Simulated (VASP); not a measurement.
Write the native input for VASP 6.6.1 that does the following.

```yaml
Task: single point
Functional: PBE
Dispersion: D3(BJ)
Potentials_or_basis: VASP PAW PBE potentials, release 64 (Sn_d, O)
Cutoff: 520 eV
k_mesh: 12 × 12 × 4
Occupations: gaussian, width 0.05 eV
Spin: no spin polarisation
Dipole_correction: no
Further_INCAR_settings: ALGO = Normal; EDIFF = 1e-07; NBANDS = 35
```

The structure of SnO2 lies in POSCAR:

```
SnO2
1.0
    3.2978774867      0.0000000000      0.0000000000
   -1.6489387433      2.8560456820      0.0000000000
    0.0000000000      0.0000000000      9.9928985724
Sn O
2 4
Direct
    0.0000000000      0.0000000000      0.5000000000
    0.0000000000      0.0000000000      0.0000000000
    0.6666666667      0.3333333333      0.4017901367
    0.6666666667      0.3333333333      0.0982098633
    0.3333333333      0.6666666667      0.5982098633
    0.3333333333      0.6666666667      0.9017901367
```

One way to write it, as run:

INCAR

```
PREC = Accurate
ENCUT = 520
EDIFF = 1E-7
ISMEAR = 0
SIGMA = 0.05
LREAL = False
LASPH = True
NELM = 80
ALGO = Normal
ISIF = 2
LWAVE = False
LCHARG = False
GGA = PE
IVDW = 12
NBANDS = 35
```

KPOINTS

```
Automatic mesh
0
Gamma
  12 12 4
```

Potentials or basis: VASP PAW PBE potentials, release 64 (Sn_d, O).

Command:

```bash
$ cat potpaw_PBE.64/Sn_d/POTCAR potpaw_PBE.64/O/POTCAR > POTCAR
$ mpirun -np 1 vasp_std > vasp.out
```

Results of the run:

```json
{
  "Pressure": "-5.0 GPa",
  "Largest force": "0.057 eV/Å",
  "Band gap on the k mesh": "1.46 eV (least direct gap 1.82 eV)",
  "Dispersion energy per atom": "-0.162 eV"
}
```

Caveat: the stress differs along the axes, from -8 to 0 GPa; spin-orbit coupling is left out, which moves the levels of the heavy elements.

Wall time 5.7 min on 1 thread of Oxide Virtual Turin-like Processor (shared host), peak memory 0.29 GiB.
